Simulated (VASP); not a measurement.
# KGe3Pb (Pm-3m) in VASP: a series of runs

Runs on KGe3Pb. Level: PBE. Tasks: relaxation of cell and atoms, single point.

All numbers are computed with VASP 6.6.1; they aren't measurements. Logs are shortened: lines on timing, memory, paths and dates and some standing lists are left out, and cuts for length are marked.

## Step 1: The cell of the first run

The structure is cubic, space group Pm-3m (No. 221). Conventional cell: a = 4.855 Å, b = 4.855 Å, c = 4.855 Å, α = 90.00°, β = 90.00°, γ = 90.00°. K (site symmetry m-3m) has 12 Ge at 3.43 Å and 8 Pb at 4.20 Å within 4.5 Å. Within 3.2 Å of Ge (site symmetry 4/mmm) lie 2 Pb at 2.43 Å. Pb (site symmetry m-3m) has 6 Ge at 2.43 Å within 3.2 Å.

## Step 2: Relaxation of cell and atoms, PBE

Contents of INCAR:

```
SYSTEM = KGe3Pb
PREC = Accurate
ENCUT = 600
EDIFF = 1E-7
ISMEAR = 0
SIGMA = 0.1
LREAL = .FALSE.
LASPH = .TRUE.
NELM = 100
ALGO = Normal
ISIF = 3
LWAVE = .FALSE.
LCHARG = .FALSE.
GGA = PE
IBRION = 2
NSW = 90
EDIFFG = -0.04
```

Contents of KPOINTS:

```
regular mesh
0
G
  4 4 4
  0 0 0
```

Contents of POSCAR:

```
KGe3Pb
1.0
    4.8548957704      0.0000000000      0.0000000000
    0.0000000000      4.8548957704      0.0000000000
    0.0000000000      0.0000000000      4.8548957704
K Ge Pb
1 3 1
Direct
    0.0000000000      0.0000000000      0.0000000000
    0.0000000000      0.5000000000      0.5000000000
    0.5000000000      0.0000000000      0.5000000000
    0.5000000000      0.5000000000      0.0000000000
    0.5000000000      0.5000000000      0.5000000000
```

Potentials or basis: VASP PAW PBE potentials, release 64 (K_sv, Ge_d, Pb_d).

Command:

```bash
$ cat potpaw_PBE.64/K_sv/POTCAR potpaw_PBE.64/Ge_d/POTCAR potpaw_PBE.64/Pb_d/POTCAR > POTCAR
$ mpirun -np 1 vasp_std > vasp.out
```

OUTCAR:

```text
SYSTEM = KGe3Pb
   PREC = Accurate
   ENCUT = 600
   EDIFF = 1E-7
   ISMEAR = 0
   LREAL = .FALSE.
   LASPH = .TRUE.
   NELM = 100
   ISIF = 3
   GGA = PE
   IBRION = 2
   NSW = 90
   EDIFFG = -0.04

 ion  position               nearest neighbor table
   1  0.000  0.000  0.000-
   2  0.000  0.500  0.500-   5 2.43   5 2.43
   3  0.500  0.000  0.500-   5 2.43   5 2.43
   4  0.500  0.500  0.000-   5 2.43   5 2.43
   5  0.500  0.500  0.500-   2 2.43   3 2.43   4 2.43   4 2.43   3 2.43   2 2.43

  LATTYP: Found a simple cubic cell.
 ALAT       =     4.8548957704

  Lattice vectors:

 A1 = (   4.8548957704,   0.0000000000,   0.0000000000)
 A2 = (   0.0000000000,   4.8548957704,   0.0000000000)
 A3 = (   0.0000000000,   0.0000000000,   4.8548957704)

Analysis of symmetry for initial positions (statically):
=====================================================================
 Subroutine PRICEL returns:
 Original cell was already a primitive cell.

 Routine SETGRP: Setting up the symmetry group for a
 simple cubic supercell.

 Subroutine GETGRP returns: Found 48 space group operations
 (whereof 48 operations were pure point group operations)
 out of a pool of 48 trial point group operations.

The static configuration has the point symmetry O_h .

Analysis of symmetry for dynamics (positions and initial velocities):
=====================================================================
 Subroutine PRICEL returns:
 Original cell was already a primitive cell.

 Routine SETGRP: Setting up the symmetry group for a
 simple cubic supercell.

 Subroutine GETGRP returns: Found 48 space group operations
 (whereof 48 operations were pure point group operations)
 out of a pool of 48 trial point group operations.

The dynamic configuration has the point symmetry O_h .

 Subroutine INISYM returns: Found 48 space group operations
 (whereof 48 operations are pure point group operations),
 and found     1 'primitive' translations

----------------------------------------------------------------------------------------

                                     Primitive cell

  volume of cell :     114.4300

  direct lattice vectors                    reciprocal lattice vectors
     4.854895770  0.000000000  0.000000000     0.205977646  0.000000000  0.000000000
     0.000000000  4.854895770  0.000000000     0.000000000  0.205977646  0.000000000
     0.000000000  0.000000000  4.854895770     0.000000000  0.000000000  0.205977646

  length of vectors
     4.854895770  4.854895770  4.854895770     0.205977646  0.205977646  0.205977646

  position of ions in fractional coordinates (direct lattice)
     0.000000000  0.000000000  0.000000000
     0.000000000  0.500000000  0.500000000
     0.500000000  0.000000000  0.500000000
[... 55 lines left out ...]
   NGX,Y,Z   is equivalent  to a cutoff of  13.70, 13.70, 13.70 a.u.
   NGXF,Y,Z  is equivalent  to a cutoff of  27.39, 27.39, 27.39 a.u.
 SYSTEM =  KGe3Pb
   PREC   = accura    normal or accurate (medium, high low for compatibility)
   ISTART =      0    job   : 0-new  1-cont  2-samecut
   ICHARG =      2    charge: 1-file 2-atom 10-const
   ISPIN  =      1    spin polarized calculation?
   LNONCOLLINEAR =      F non collinear calculations
   LSORBIT =      F    spin-orbit coupling
   LASPH  =      T    aspherical Exc in radial PAW
   ENCUT  =  600.0 eV  44.10 Ry    6.64 a.u.   9.70  9.70  9.70*2*pi/ulx,y,z
   NELM   =    100;   NELMIN=  2; NELMDL= -5     # of ELM steps
   EDIFF  = 0.1E-06   stopping-criterion for ELM
   LREAL  =      F    real-space projection
   EDIFFG = -.4E-01   stopping-criterion for IOM
   NSW    =     90    number of steps for IOM
   IBRION =      2    ionic relax: 0-MD 1-quasi-New 2-CG
   NFREE  =      1    steps in history (QN), initial steepest desc. (CG)
   ISIF   =      3    stress and relaxation
   ISYM   =      2    0-nonsym 1-usesym 2-fastsym
   POTIM  = 0.5000    time-step for ionic-motion
   TEBEG  =    0.0;   TEEND  =   0.0 temperature during run
   PSTRESS=    0.0 pullay stress
   NELECT =      65.0000    total number of electrons
   NUPDOWN=      -1.0000    fix difference up-down
   EMIN   =  10.00;   EMAX   =-10.00  energy-range for DOS
   EFERMI =   0.00;   METHOD = LEGACY
   ISMEAR =     0;   SIGMA  =   0.10  broadening in eV -4-tet -1-fermi 0-gaus
   EFERMI_NEDOS =   21; number of points for ismear=-14 and -15
   IALGO  =     38    algorithm
   IMIX   =      4    mixing-type and parameters
     AMIX     =   0.40;   BMIX     =  1.00
     AMIX_MAG =   1.60;   BMIX_MAG =  1.00
  volume/ion in A,a.u.               =      22.89       154.44
  Fermi-wavevector in a.u.,A,eV,Ry     =   1.355812  2.562113 25.010574  1.838225
  Thomas-Fermi vector in A             =   2.482868
   LORBIT       =      0    0 simple, 1 ext, 2 COOP (PROOUT), +10 PAW based schemes
   GGA     = PE    functional components
   LHFCALC =     F    Hartree Fock is set to
   AEXX    =    0.0000 exact exchange contribution
   IVDW    =     0    specifies the selected vdW correction
   LEPSILON=     F    determine dielectric tensor
   LRPA    =     F    only Hartree local field effects (RPA)
 conjugate gradient relaxation of ions
 non-spin polarized calculation
 Gauss-broadening in eV      SIGMA  =   0.10
  energy-cutoff  :      600.00
  volume of cell :      114.43
 maximum number of plane-waves:      3887
 NGX is ok and might be reduce to    40

--------------------------------------- Ionic step        1  -------------------------------------------

 number of electron      65.0000060 magnetization

 Free energy of the ion-electron system (eV)
  ---------------------------------------------------
  ext. energy  EPLUGINS =         0.00000000
  ---------------------------------------------------
  free energy    TOTEN  =       -10.83144680 eV

  energy without entropy =      -10.81138357  energy(sigma->0) =      -10.82141518

 E-fermi :   5.5983     XC(G=0): -10.1699

 val. band max:        5.5951462875   @ k =   0.2500   0.0000   0.0000
 cond. band min:       5.6435676566   @ k =   0.5000   0.2500   0.2500
 fundamental gap:      0.0484213691
 Fermi energy:         5.5983007653

 k-point     1 :       0.0000    0.0000    0.0000
  band No.  band energies     occupation
      1     -24.5671      2.00000
      2     -19.3653      2.00000
      3     -19.3653      2.00000
      4     -19.3608      2.00000
      5     -19.2378      2.00000
      6     -19.2378      2.00000
[... 525 lines left out ...]
--------------------------------------- Ionic step        4  -------------------------------------------

 number of electron      65.0000042 magnetization

 Free energy of the ion-electron system (eV)
  ---------------------------------------------------
  ext. energy  EPLUGINS =         0.00000000
  ---------------------------------------------------
  free energy    TOTEN  =       -14.95102778 eV

  energy without entropy =      -14.92363262  energy(sigma->0) =      -14.93733020

 E-fermi :   2.2554     XC(G=0):  -8.2190

 val. band max:        2.2389625115   @ k =   0.2500   0.2500   0.2500
 cond. band min:       2.2704583154   @ k =   0.5000   0.0000   0.0000
 fundamental gap:      0.0314958039
 Fermi energy:         2.2554449097

 k-point     1 :       0.0000    0.0000    0.0000
  band No.  band energies     occupation
      1     -28.5220      2.00000
      2     -22.5194      2.00000
      3     -22.5157      2.00000
      4     -22.5157      2.00000
      5     -22.5063      2.00000
      6     -22.5063      2.00000
[... 441 lines left out ...]
  FREE ENERGIE OF THE ION-ELECTRON SYSTEM (eV)
  ---------------------------------------------------
  free  energy   TOTEN  =       -14.9510277789 eV

  energy  without entropy=      -14.9236326179  energy(sigma->0) =      -14.93733020

 reached required accuracy - stopping structural energy minimisation
```

OSZICAR:

```text
N       E                     dE             d eps       ncg     rms          rms(c)
DAV:   1     0.795648622418E+03    0.79565E+03   -0.34186E+04   927   0.422E+03
DAV:   2     0.137366876730E+03   -0.65828E+03   -0.63653E+03   780   0.106E+03
DAV:   3    -0.841586338714E+00   -0.13821E+03   -0.13473E+03   864   0.279E+02
[... 53 lines left out ...]
DAV:   8    -0.149510284793E+02    0.10393E-05   -0.71686E-06  1180   0.216E-02    0.383E-03
DAV:   9    -0.149510274334E+02    0.10459E-05   -0.16704E-06   775   0.123E-02    0.145E-03
DAV:  10    -0.149510275536E+02   -0.12012E-06   -0.27446E-07   669   0.346E-03    0.682E-04
DAV:  11    -0.149510277587E+02   -0.20516E-06   -0.52223E-08   446   0.265E-03    0.161E-04
DAV:  12    -0.149510277789E+02   -0.20143E-07   -0.88157E-09   425   0.697E-04
   4 F= -.14951028E+02 E0= -.14937330E+02  d E =-.411958E+01
```

It took 4.3 min on 1 thread of Intel Xeon Platinum 8259CL at 2.50GHz (Skylake/Cascade Lake), shared host; peak memory 0.28 GiB.

Results:

```yaml
Free_energy: -14.9510 eV
Relaxed_volume: 35.84 Å³/atom
Relaxed_cell: a = 5.638 Å, b = 5.638 Å, c = 5.638 Å, α = 90.00°, β = 90.00°, γ = 90.00°
Space_group_after_relaxing_to_0.1_Å: Pm-3m (No. 221)
Energy_gained_by_relaxing: 823.9 meV/atom
Ionic_steps: 4
Pressure_after_relaxing: -0.1 GPa
Band_gap_on_the_k_mesh: zero (an odd number of electrons rules out a gap without spin polarisation)
```

Step by step:
| step | energy change (eV) | largest force (eV/Å) | pressure (GPa) | volume (Å³) |
| --- | --- | --- | --- | --- |
| 1 | 0.0000 | 0.0000 | 30.36 | 114.43 |
| 2 | -3.9179 | 0.0000 | -2.46 | 202.31 |
| 3 | -4.1142 | 0.0000 | 0.52 | 175.18 |
| 4 | -4.1196 | 0.0000 | -0.08 | 179.22 |

Final structure:
```
CELL_PARAMETERS angstrom
5.63808 0.00000 0.00000
0.00000 5.63808 0.00000
0.00000 0.00000 5.63808
ATOMIC_POSITIONS crystal
K 0.00000 0.00000 0.00000
Ge 0.00000 0.50000 0.50000
Ge 0.50000 0.00000 0.50000
Ge 0.50000 0.50000 0.00000
Pb 0.50000 0.50000 0.50000
```

Caveat: the volume moved by over 15 % at a fixed basis, so the end points are rough; spin-orbit coupling is left out, which moves the levels of the heavy elements; an odd number of electrons without spin polarisation forces a metal; a magnetic or distorted state may lie lower.

## Step 3: Single point, PBE

This run uses another cell than the first one, of 35.27 Å³/atom.

Contents of INCAR:

```
SYSTEM = KGe3Pb
ALGO = Normal
EDIFF = 1E-7
ENCUT = 520
GGA = PE
ISIF = 2
ISMEAR = 0
LASPH = .True.
LCHARG = .True.
LELF = .True.
LREAL = .False.
LVHAR = .True.
LWAVE = .False.
NBANDS = 40
NELM = 60
PREC = Accurate
SIGMA = 0.1
```

Contents of KPOINTS:

```
k-points
0
Gamma
  8 8 8
  0 0 0
```

POSCAR: that of step 2 with these lines changed.

```diff
@@ -2,5 +2,5 @@
 1.0
-    4.8548957704      0.0000000000      0.0000000000
-    0.0000000000      4.8548957704      0.0000000000
-    0.0000000000      0.0000000000      4.8548957704
+    5.6076364726      0.0000000000      0.0000000000
+    0.0000000000      5.6076364726      0.0000000000
+    0.0000000000      0.0000000000      5.6076364726
 K Ge Pb
```

Potentials or basis: VASP PAW PBE potentials, release 64 (K_sv, Ge_d, Pb_d).

Command:

```bash
$ cat potpaw_PBE.64/K_sv/POTCAR potpaw_PBE.64/Ge_d/POTCAR potpaw_PBE.64/Pb_d/POTCAR > POTCAR
$ mpirun -np 1 vasp_std > vasp.out
```

Run time: 3.5 min. Hardware: 1 thread of Intel Xeon Platinum 8259CL at 2.50GHz (Skylake/Cascade Lake), shared host; peak memory 0.4 GiB.

It converged, with:

| Property | Result |
| --- | --- |
| Free energy | -14.8309 eV |
| Pressure | 0.0 GPa |
| Band gap on the k mesh | zero (an odd number of electrons rules out a gap without spin polarisation) |

Levels at points of the mesh, in eV from the Fermi level:
| k point | band 30 | band 31 | band 32 | band 33 | band 34 | band 35 |
| --- | --- | --- | --- | --- | --- | --- |
| (0.00, 0.00, 0.00) | -3.58 | -3.58 | 0.73 | 0.73 | 0.73 | 0.96 |
| (0.50, 0.00, 0.00) | -3.34 | -0.95 | -0.10 | -0.10 | -0.06 | 0.80 |
| (0.50, 0.50, 0.00) | -2.02 | -0.35 | -0.35 | -0.14 | -0.14 | 1.52 |
| (0.50, 0.50, 0.50) | -1.72 | -1.72 | 1.57 | 1.57 | 2.24 | 2.24 |

Caveat: spin-orbit coupling is left out, which moves the levels of the heavy elements; an odd number of electrons without spin polarisation forces a metal; a magnetic or distorted state may lie lower.

The gap in the log of VASP goes by the Fermi energy; the results here count the filled bands.